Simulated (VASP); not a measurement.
# Y2Be2N (P4/mmm) in VASP: further runs

Runs on Y2Be2N. Level: PBE. Tasks: single point, relaxation of cell and atoms.

Program: VASP 6.6.1. These are calculated values, not measurements. Logs are shortened: lines on timing, memory, paths and dates and some standing lists are left out, and cuts for length are marked.

## (1) The cell of the first run

Symmetry: P4/mmm, No. 123, tetragonal system. Conventional cell: a = 4.060 Å, b = 4.060 Å, c = 7.452 Å, α = 90.00°, β = 90.00°, γ = 90.00°. Within 2.6 Å of Y (site symmetry 4mm) lie 1 N at 1.98 Å. Be (site symmetry 4mm) has 1 Be at 1.99 Å within 2.6 Å. Within 2.6 Å of N (site symmetry 4/mmm) lie 2 Y at 1.98 Å.

The cell was generated, and may not be a known phase.

## (2) Single point, PBE

File INCAR:

```
SYSTEM = Y2Be2N
PREC = Accurate ; ENCUT = 520
EDIFF = 1E-6 ; ISMEAR = 0
SIGMA = 0.1 ; LREAL = .FALSE.
LASPH = .TRUE. ; NELM = 60
ALGO = Normal ; ISIF = 2
LWAVE = .FALSE. ; LCHARG = .TRUE.
GGA = PE ; LELF = .TRUE.
LVHAR = .TRUE. ; NBANDS = 24
```

File KPOINTS:

```
regular mesh
0
G
  10 10 6
  0 0 0
```

File POSCAR:

```
Y2Be2N
1.0
    4.0603232068      0.0000000000      0.0000000000
    0.0000000000      4.0603232068      0.0000000000
    0.0000000000      0.0000000000      7.4524816546
Y Be N
2 2 1
Direct
    0.0000000000      0.0000000000      0.2340413193
    0.0000000000      0.0000000000      0.7659586807
    0.5000000000      0.5000000000      0.1337009581
    0.5000000000      0.5000000000      0.8662990419
    0.0000000000      0.0000000000      0.5000000000
```

Potentials or basis: VASP PAW PBE potentials, release 64 (Y_sv, Be, N).

The run is started by

```
cat potpaw_PBE.64/Y_sv/POTCAR potpaw_PBE.64/Be/POTCAR potpaw_PBE.64/N/POTCAR > POTCAR
mpirun -np 1 vasp_std > vasp.out
```

OUTCAR:

```text
SYSTEM = Y2Be2N
   PREC = Accurate
   ENCUT = 520
   EDIFF = 1E-6
   ISMEAR = 0
   LREAL = .FALSE.
   LASPH = .TRUE.
   NELM = 60
   ISIF = 2
   GGA = PE

 ion  position               nearest neighbor table
   1  0.000  0.000  0.234-   5 1.98   3 2.97   3 2.97   3 2.97   3 2.97   2 3.49   2 3.96
   2  0.000  0.000  0.766-   5 1.98   4 2.97   4 2.97   4 2.97   4 2.97   1 3.49   1 3.96
   3  0.500  0.500  0.134-   4 1.99   1 2.97   1 2.97   1 2.97   1 2.97
   4  0.500  0.500  0.866-   3 1.99   2 2.97   2 2.97   2 2.97   2 2.97
   5  0.000  0.000  0.500-   1 1.98   2 1.98

  LATTYP: Found a simple tetragonal cell.
 ALAT       =     4.0603232068
 C/A-ratio  =     1.8354404994

  Lattice vectors:

 A1 = (   4.0603232068,   0.0000000000,   0.0000000000)
 A2 = (   0.0000000000,   4.0603232068,   0.0000000000)
 A3 = (   0.0000000000,   0.0000000000,   7.4524816546)

Analysis of symmetry for initial positions (statically):
=====================================================================
 Subroutine PRICEL returns:
 Original cell was already a primitive cell.

 Routine SETGRP: Setting up the symmetry group for a
 simple tetragonal supercell.

 Subroutine GETGRP returns: Found 16 space group operations
 (whereof 16 operations were pure point group operations)
 out of a pool of 16 trial point group operations.

The static configuration has the point symmetry D_4h.

Analysis of symmetry for dynamics (positions and initial velocities):
=====================================================================
 Subroutine PRICEL returns:
 Original cell was already a primitive cell.

 Routine SETGRP: Setting up the symmetry group for a
 simple tetragonal supercell.

 Subroutine GETGRP returns: Found 16 space group operations
 (whereof 16 operations were pure point group operations)
 out of a pool of 16 trial point group operations.

The dynamic configuration has the point symmetry D_4h.

 Subroutine INISYM returns: Found 16 space group operations
 (whereof 16 operations are pure point group operations),
 and found     1 'primitive' translations

----------------------------------------------------------------------------------------

                                     Primitive cell

  volume of cell :     122.8633

[... 93 lines left out ...]
   NELM   =     60;   NELMIN=  2; NELMDL= -5     # of ELM steps
   EDIFF  = 0.1E-05   stopping-criterion for ELM
   LREAL  =      F    real-space projection
   EDIFFG = 0.1E-04   stopping-criterion for IOM
   NSW    =      0    number of steps for IOM
   IBRION =     -1    ionic relax: 0-MD 1-quasi-New 2-CG
   NFREE  =      0    steps in history (QN), initial steepest desc. (CG)
   ISIF   =      2    stress and relaxation
   ISYM   =      2    0-nonsym 1-usesym 2-fastsym
   POTIM  = 0.5000    time-step for ionic-motion
   TEBEG  =    0.0;   TEEND  =   0.0 temperature during run
   PSTRESS=    0.0 pullay stress
   NELECT =      31.0000    total number of electrons
   NUPDOWN=      -1.0000    fix difference up-down
   EMIN   =  10.00;   EMAX   =-10.00  energy-range for DOS
   EFERMI =   0.00;   METHOD = LEGACY
   ISMEAR =     0;   SIGMA  =   0.10  broadening in eV -4-tet -1-fermi 0-gaus
   EFERMI_NEDOS =   21; number of points for ismear=-14 and -15
   IALGO  =     38    algorithm
   IMIX   =      4    mixing-type and parameters
     AMIX     =   0.40;   BMIX     =  1.00
     AMIX_MAG =   1.60;   BMIX_MAG =  1.00
  volume/ion in A,a.u.               =      24.57       165.82
  Fermi-wavevector in a.u.,A,eV,Ry     =   1.034478  1.954880 14.560209  1.070145
  Thomas-Fermi vector in A             =   2.168775
   LORBIT       =      0    0 simple, 1 ext, 2 COOP (PROOUT), +10 PAW based schemes
   GGA     = PE    functional components
   LHFCALC =     F    Hartree Fock is set to
   AEXX    =    0.0000 exact exchange contribution
   IVDW    =     0    specifies the selected vdW correction
   LEPSILON=     F    determine dielectric tensor
   LRPA    =     F    only Hartree local field effects (RPA)
 non-spin polarized calculation
 Gauss-broadening in eV      SIGMA  =   0.10
  energy-cutoff  :      520.00
  volume of cell :      122.86
 maximum number of plane-waves:      3333
   NGX = 15   NGY = 15   NGZ = 27

 number of electron      30.9999997 magnetization

 Free energy of the ion-electron system (eV)
  ---------------------------------------------------
  ext. energy  EPLUGINS =         0.00000000
  ---------------------------------------------------
  free energy    TOTEN  =       -25.92257602 eV

  energy without entropy =      -25.91593287  energy(sigma->0) =      -25.91925444

 E-fermi :   1.0186     XC(G=0):  -8.3598

 val. band max:        1.0098712464   @ k =   0.1000   0.0000   0.5000
 cond. band min:       1.0227345921   @ k =   0.5000   0.1000   0.0000
 fundamental gap:      0.0128633457
 Fermi energy:         1.0185508422

 k-point     1 :       0.0000    0.0000    0.0000
  band No.  band energies     occupation
      1     -40.6592      2.00000
      2     -40.6382      2.00000
      3     -21.0661      2.00000
      4     -20.7316      2.00000
      5     -20.7316      2.00000
      6     -20.7002      2.00000
[... 637 lines left out ...]
     23       5.1941      0.00000
     24       5.5661      0.00000

 [... further k-points ...]

------------------------ aborting loop because EDIFF is reached ----------------------------------------

  FORCE on cell =-STRESS in cart. coord.  units (eV):
  Direction    XX          YY          ZZ          XY          YZ          ZX
  --------------------------------------------------------------------------------------
  -------------------------------------------------------------------------------------
  Total       -0.0086067     -0.0086067      0.1174450      0.0000000      0.0000000      0.0000000
  in kB       -0.1122345     -0.1122345      1.5315211      0.0000000      0.0000000      0.0000000
  external PRESSURE =       0.4356840 kB  Pullay stress =       0.0000000 kB

 VOLUME and BASIS-vectors are now :
 -----------------------------------------------------------------------------
  energy-cutoff  :      520.00
  volume of cell :      122.86
      direct lattice vectors                 reciprocal lattice vectors
     4.060323207  0.000000000  0.000000000     0.246285813  0.000000000  0.000000000
     0.000000000  4.060323207  0.000000000     0.000000000  0.246285813  0.000000000
     0.000000000  0.000000000  7.452481655     0.000000000  0.000000000  0.134183490

 POSITION                                       TOTAL-FORCE (eV/Angst)
 -----------------------------------------------------------------------------------
      0.00000      0.00000      1.74419        -0.000000      0.000000     -0.041854
      0.00000      0.00000      5.70829        -0.000000      0.000000      0.041854
      2.03016      2.03016      0.99640        -0.000000      0.000000      0.009978
      2.03016      2.03016      6.45608         0.000000     -0.000000     -0.009978
      0.00000      0.00000      3.72624        -0.000000      0.000000      0.000000
 -----------------------------------------------------------------------------------
    total drift:                                0.000000      0.000000      0.000000

  FREE ENERGIE OF THE ION-ELECTRON SYSTEM (eV)
  ---------------------------------------------------
  free  energy   TOTEN  =       -25.9225760156 eV

  energy  without entropy=      -25.9159328686  energy(sigma->0) =      -25.91925444
```

OSZICAR:

```text
N       E                     dE             d eps       ncg     rms          rms(c)
DAV:   1     0.148931414168E+03    0.14893E+03   -0.14098E+04  4032   0.114E+03
DAV:   2    -0.144312959258E+02   -0.16336E+03   -0.14984E+03  4760   0.273E+02
DAV:   3    -0.320254497292E+02   -0.17594E+02   -0.17230E+02  7088   0.646E+01
DAV:   4    -0.331192827566E+02   -0.10938E+01   -0.10905E+01  5720   0.152E+01
DAV:   5    -0.331550469931E+02   -0.35764E-01   -0.35761E-01  6168   0.248E+00    0.503E+01
DAV:   6    -0.268419924130E+02    0.63131E+01   -0.48182E+01  6224   0.296E+01    0.283E+01
DAV:   7    -0.273527479475E+02   -0.51076E+00   -0.24020E+01  4992   0.172E+01    0.233E+01
DAV:   8    -0.259947397697E+02    0.13580E+01   -0.55564E+00  5472   0.111E+01    0.361E+00
DAV:   9    -0.259360932807E+02    0.58646E-01   -0.84825E-01  5312   0.419E+00    0.189E+00
DAV:  10    -0.259258884232E+02    0.10205E-01   -0.83057E-02  5472   0.140E+00    0.801E-01
DAV:  11    -0.259250213596E+02    0.86706E-03   -0.21349E-02  5176   0.736E-01    0.483E-01
DAV:  12    -0.259226405697E+02    0.23808E-02   -0.14858E-02  5192   0.580E-01    0.123E-01
DAV:  13    -0.259226222716E+02    0.18298E-04   -0.16918E-03  6368   0.187E-01    0.128E-01
DAV:  14    -0.259225850448E+02    0.37227E-04   -0.13395E-04  5512   0.630E-02    0.308E-02
DAV:  15    -0.259225751669E+02    0.98779E-05   -0.42117E-05  6128   0.315E-02    0.558E-03
DAV:  16    -0.259225760156E+02   -0.84870E-06   -0.64543E-06  5192   0.108E-02
   1 F= -.25922576E+02 E0= -.25919254E+02  d E =-.664315E-02
```

stdout:

```text
POSCAR found type information on POSCAR Y BeN
 POSCAR found :  3 types and       5 ions
 scaLAPACK will be used
 LDA part: xc-table for (Slater+PW92), standard interpolation
 POSCAR, INCAR and KPOINTS ok, starting setup
 FFT: planning ... GRIDC
 FFT: planning ... GRID_SOFT
 FFT: planning ... GRID
 WAVECAR not read
 entering main loop
```

Run time: 3.8 min. Hardware: 1 thread of Intel Xeon Platinum 8488C (Sapphire Rapids), shared host; peak memory 0.4 GiB.

What came out:

```yaml
Free_energy: -25.9226 eV
Pressure: 0.0 GPa
Largest_force: 0.042 eV/Å
Band_gap_on_the_k_mesh: zero (an odd number of electrons rules out a gap without spin polarisation)
```

Forces in eV/Å, atoms in the order of the input:
```
Y    0.000  0.000 -0.042
Y    0.000  0.000  0.042
Be   0.000  0.000  0.010
Be   0.000  0.000 -0.010
N    0.000  0.000  0.000
```

## (3) Relaxation of cell and atoms, PBE

This run uses another cell than the first one, of 25.01 Å³/atom.

File INCAR:

```
SYSTEM = Y2Be2N
PREC = Accurate ; ENCUT = 600
EDIFF = 1E-6 ; ISMEAR = 0
SIGMA = 0.1 ; LREAL = .False.
LASPH = .True. ; NELM = 60
ALGO = Normal ; ISIF = 3
LWAVE = .False. ; LCHARG = .False.
GGA = PE ; IBRION = 2
NSW = 100 ; EDIFFG = -0.01
```

File KPOINTS:

```
regular mesh
0
Gamma
  10 10 6
  0 0 0
```

File POSCAR:

```
Y2Be2N
1.0
    3.9538027609      0.0000000000      0.0000000000
    0.0000000000      3.9538027609      0.0000000000
    0.0000000000      0.0000000000      8.0003399803
Y Be N
2 2 1
Direct
    0.0000000000      0.0000000000      0.2529939171
    0.0000000000      0.0000000000      0.7470060829
    0.5000000000      0.5000000000      0.1266074825
    0.5000000000      0.5000000000      0.8733925175
    0.0000000000      0.0000000000      0.5000000000
```

Potentials or basis: VASP PAW PBE potentials, release 64 (Y_sv, Be, N).

The run is started by

```
cat potpaw_PBE.64/Y_sv/POTCAR potpaw_PBE.64/Be/POTCAR potpaw_PBE.64/N/POTCAR > POTCAR
mpirun -np 1 vasp_std > vasp.out
```

Wall time 51 min (1 thread of Intel Xeon Platinum 8488C (Sapphire Rapids), shared host); peak memory 0.51 GiB.

The run converged. Its results:

| Quantity | Value |
| --- | --- |
| Free energy | -25.9255 eV |
| Relaxed volume | 24.55 Å³/atom |
| Relaxed cell | a = 4.060 Å, b = 4.060 Å, c = 7.448 Å, α = 90.00°, β = 90.00°, γ = 90.00° |
| Space group after relaxing (to 0.1 Å) | P4/mmm (No. 123) |
| Energy gained by relaxing | 18.2 meV/atom |
| Ionic steps | 33 |
| Pressure after relaxing | 0.0 GPa |
| Band gap on the k mesh | zero (an odd number of electrons rules out a gap without spin polarisation) |

Step by step:
```tsv
step	energy change (eV)	largest force (eV/Å)	pressure (GPa)	volume (Å³)
1	0.0000	0.2533	0.03	125.07
2	-0.0098	0.2074	-0.09	125.16
3	-0.0282	0.3586	-0.39	125.42
4	-0.0348	0.3788	-0.26	125.15
5	-0.0506	0.4439	0.11	124.32
6	-0.0589	0.5816	0.93	122.60
7	-0.0615	0.5689	0.88	122.54
8	-0.0677	0.5356	0.78	122.34
9	-0.0711	0.4850	0.63	121.95
10	-0.0714	0.4960	0.66	122.04
11	-0.0759	0.4470	0.51	122.20
12	-0.0843	0.3057	0.05	122.68
13	-0.0811	0.3508	-0.78	123.63
14	-0.0861	0.2062	-0.26	123.04
15	-0.0873	0.1788	-0.20	122.97
16	-0.0897	0.0994	-0.03	122.77
17	-0.0882	0.1969	0.34	122.36
18	-0.0901	0.0496	0.08	122.64
19	-0.0902	0.0324	0.01	122.69
20	-0.0903	0.0210	-0.01	122.73
21	-0.0903	0.0097	-0.09	122.81
22	-0.0903	0.0124	-0.01	122.76
23	-0.0904	0.0140	-0.02	122.79
24	-0.0907	0.0378	0.00	122.86
25	-0.0907	0.0465	0.00	122.88
26	-0.0908	0.0209	-0.06	122.91
27	-0.0908	0.0156	-0.08	122.93
28	-0.0909	0.0138	0.00	122.77
29	-0.0909	0.0148	0.00	122.76
30	-0.0909	0.0157	0.01	122.74
31	-0.0909	0.0150	0.01	122.75
32	-0.0909	0.0150	-0.05	122.77
33	-0.0909	0.0015	-0.02	122.76
```

Final structure:
```
Y Be N
1.0
     4.05990    0.00000    0.00000
     0.00000    4.05990    0.00000
     0.00000    0.00000    7.44792
Y Be N
2 2 1
Direct
  0.00000 0.00000 0.23367
  0.00000 0.00000 0.76633
  0.50000 0.50000 0.13389
  0.50000 0.50000 0.86611
  0.00000 0.00000 0.50000
```

Levels at points of the mesh, in eV from the Fermi level:
| k point | band 14 | band 15 | band 16 | band 17 | band 18 | band 19 |
| --- | --- | --- | --- | --- | --- | --- |
| (0.00, 0.00, 0.00) | -0.65 | -0.62 | 0.93 | 1.45 | 1.45 | 1.70 |
| (0.50, 0.00, 0.00) | -0.53 | -0.52 | -0.15 | 0.44 | 1.67 | 1.77 |
| (0.50, 0.50, 0.00) | -0.88 | -0.83 | -0.83 | 0.65 | 2.14 | 2.14 |
| (0.00, 0.00, 0.50) | -0.51 | 0.12 | 1.04 | 1.17 | 1.17 | 1.54 |
| (0.50, 0.00, 0.50) | -0.42 | -0.33 | -0.32 | 0.47 | 1.11 | 1.69 |
| (0.50, 0.50, 0.50) | -1.22 | -1.21 | -1.21 | 0.92 | 2.08 | 2.08 |
